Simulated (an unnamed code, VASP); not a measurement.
## Two plane-wave programs on Zn2SnN3

```xyz
6
Lattice="2.5803 1.4897 4.0974 -2.5803 1.4897 4.0974 0.0000 -2.9795 4.0974" Properties=species:S:1:pos:R:3 pbc="T T T"
Zn    0.0000    0.0000    4.6289
Zn    0.0000    0.0000    7.6634
Sn    0.0000    0.0000    0.0000
N     0.0000    0.0000    9.9203
N     0.0000    0.0000    2.3719
N     0.0000    0.0000    6.1461
```

Alike in both runs: task relaxation of cell and atoms; functional PBE; k mesh 6 × 6 × 6; occupations gaussian, width 0.1 eV; no spin polarisation.

|  | VASP | unnamed code |
| --- | --- | --- |
| version | VASP 6.6.1 | unnamed code |
| potentials or method | VASP PAW PBE potentials, release 64 (Zn, Sn_d, N) | scalar-relativistic, plane waves, PAW |
| plane-wave cutoff (eV) | 600 | 420 |
| valence electrons in the cell | 53 | 53 |

VASP gave:

* gap on the k mesh at the Fermi level, each at its own relaxed structure (eV): none
* relaxed volume (Å³/atom): 21.03
* relaxed length of the cell vector where the two differ most in proportion (Å): 5.136

Which values does the unnamed code return?

gap on the k mesh at the Fermi level, each at its own relaxed structure (eV): none; relaxed volume (Å³/atom): 24.73; relaxed length of the cell vector where the two differ most in proportion (Å): 5.360.

A gap of «none» marks a metal or a gap that the smearing closes. One of these differences is far larger than is usual between the two programs; its cause wasn't traced.

Noted on VASP's run: the volume moved by over 15 %.

Run times:

|  | VASP | unnamed code |
| --- | --- | --- |
| wall time | not given | 5.5 min |
| run on | 1 core | 1 thread |
| processor | AMD EPYC 9R45 (Zen 5) | Intel Xeon at 2.5 GHz (Skylake/Cascade Lake) |
| launch command | `mpirun -np 1 vasp_std > vasp.out` | `dft run input.yaml --threads 1 --pin off --max-ram 2560MiB --backend cpu --events-out ev --progress --plain --runs-dir out` |

Each run was timed once on a shared host, so it is rough. The unnamed code's time covers its whole relaxation, of 20 steps. The unnamed code was a development build.
